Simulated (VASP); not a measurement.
Wanted: the native input for a VASP 6.6.1 run.

* Task: single point
* Functional: PBE
* Potentials or basis: VASP PAW PBE potentials, release 64 (Na_sv, Mg_sv, C, Au_sv_GW, N)
* Cutoff: 1130 eV
* k mesh: 4 × 4 × 4
* Occupations: gaussian, width 0.1 eV
* Spin: no spin polarisation
* Dipole correction: no
* Further INCAR settings: LREAL = Auto; ALGO = Normal; EDIFF = 1e-06; NBANDS = 59

The structure of NaMgAuC6N6 lies in POSCAR:

```
NaMgAuC6N6
1.0
    0.0000000000      5.1575000000      5.1575000000
    5.1575000000      0.0000000000      5.1575000000
    5.1575000000      5.1575000000      0.0000000000
Na Mg C Au N
1 1 6 1 6
Direct
    0.7500000000      0.7500000000      0.7500000000
    0.0000000000      0.0000000000      0.0000000000
    0.8080465300      0.1919534700      0.1919534700
    0.1919534700      0.1919534700      0.8080465300
    0.8080465300      0.1919534700      0.8080465300
    0.1919534700      0.8080465300      0.8080465300
    0.8080465300      0.8080465300      0.1919534700
    0.1919534700      0.8080465300      0.1919534700
    0.5000000000      0.5000000000      0.5000000000
    0.6946194900      0.3053805100      0.3053805100
    0.3053805100      0.3053805100      0.6946194900
    0.6946194900      0.3053805100      0.6946194900
    0.3053805100      0.6946194900      0.6946194900
    0.6946194900      0.6946194900      0.3053805100
    0.3053805100      0.6946194900      0.3053805100
```

These files were run (other wordings do the same):

INCAR

```
  ALGO = Normal
  EDIFF = 1E-6
  ENCUT = 1130
  GGA = PE
  GGA_COMPAT = False
  ISIF = 2
  ISMEAR = 0
  LASPH = True
  LCHARG = False
  LREAL = Auto
  LWAVE = False
  NBANDS = 59
  NELM = 120
  PREC = Accurate
  SIGMA = 0.1
```

KPOINTS

```
k-points
0
Gamma
  4 4 4
```

Potentials or basis: VASP PAW PBE potentials, release 64 (Na_sv, Mg_sv, C, Au_sv_GW, N).

Launch:

```bash
$ cat potpaw_PBE.64/Na_sv/POTCAR potpaw_PBE.64/Mg_sv/POTCAR potpaw_PBE.64/C/POTCAR potpaw_PBE.64/Au_sv_GW/POTCAR potpaw_PBE.64/N/POTCAR > POTCAR
$ mpirun -np 1 vasp_std > vasp.out
```

Results of the run:

```yaml
Pressure: 15.2 GPa
Largest_force: 2.388 eV/Å
Band_gap_on_the_k_mesh: zero (bands 46 and 47 overlap by 0.15 eV)
```

Caveat: the cell stands under pressure; spin-orbit coupling is left out, which moves the levels of the heavy elements; forces of over 1 eV/Å act on the atoms, so gaps and moduli don't describe the material at rest.

Wall time 17 min on 1 thread of Intel(R) Xeon(R) Platinum 8259CL CPU @ 2.50GHz (Skylake/Cascade Lake), with other jobs on the host, peak memory 1.2 GiB.
